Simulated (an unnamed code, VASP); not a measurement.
# RbCl: VASP beside the unnamed code

```xyz
2
Lattice="0.0000 3.3171 3.3171 3.3171 0.0000 3.3171 3.3171 3.3171 0.0000" Properties=species:S:1:pos:R:3 pbc="T T T"
Rb    0.0000    0.0000    0.0000
Cl    3.3171    3.3171    3.3171
```

Change from the starting cell: volume scaled by 1.04, PAW files.

Alike in both runs: task electric field gradients; functional PBE; k mesh 6 × 6 × 6; occupations fermi-dirac, width 0.03 eV; no spin polarisation.

```csv
,VASP,unnamed code
version,VASP 6.6.1,unnamed code
potentials or method,"VASP PAW PBE potentials, release 64 (Rb_sv, Cl)","PAW with the unnamed code's default frozen-core files, scalar-relativistic"
plane-wave cutoff (eV),400,420
valence electrons in the cell,16,16
```

|  | VASP | unnamed code | unnamed code less VASP |
| --- | --- | --- | --- |
| gap on the k mesh at the Fermi level (eV) | 4.92 | 4.92 | +0.004 |
| pressure (GPa) | 0.4 | 0.4 | 0.00 |
